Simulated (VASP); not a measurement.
A run of VASP 6.6.1 is set up as follows.

File INCAR:

```
PREC = Accurate
ENCUT = 400
EDIFF = 1E-6
ISMEAR = 0
SIGMA = 0.05
LREAL = F
LASPH = T
NELM = 200
ALGO = Normal
ISIF = 2
LWAVE = F
LCHARG = T
ISPIN = 2
MAGMOM = 0 0 1
LORBIT = 11
LDIPOL = T
IDIPOL = 3
DIPOL = 0.5 0.5 0.315
GGA = RE
IVDW = 12
LELF = T
LVHAR = T
LVACPOTAV = T
NBANDS = 24
ISYM = 0
GGA_COMPAT = F
NELMDL = -8
```

The input KPOINTS:

```
regular mesh
0
Gamma
  9 9 1
```

File POSCAR:

```
GaPCl
1.0
    3.8812079030      0.0000000000      0.0000000000
   -1.9406039515      3.3612246414      0.0000000000
    0.0000000000      0.0000000000     15.8968054281
Ga P Cl
1 1 1
Direct
    0.3333333333      0.6666666667      0.2765842136
    0.6666666667      0.3333333333      0.2516228822
    0.3333333333      0.6666666667      0.4159773573
```

Potentials or basis: VASP PAW PBE potentials, release 64 (Ga_d, P, Cl).

Run with:

```bash
$ cat potpaw_PBE.64/Ga_d/POTCAR potpaw_PBE.64/P/POTCAR potpaw_PBE.64/Cl/POTCAR > POTCAR
$ mpirun -np 1 vasp_std > vasp.out
```

(1) Estimate the site moments.

(2) Predict the dispersion energy per atom.

(3) Predict the net moment.

(4) What does it give for the band gap on the k mesh?

Answers

(1) Ga -0.02; P +0.35; Cl +0.18 μB.

(2) -0.323 eV.

(3) 1.00 μB per cell.

(4) 0.11 eV.

Timing: the revPBE+D3(BJ) single point behind this (3 atoms in its input) took 18 min on one MPI rank of AMD EPYC 7R43 (Zen 3). The host was shared, so the time is rough.
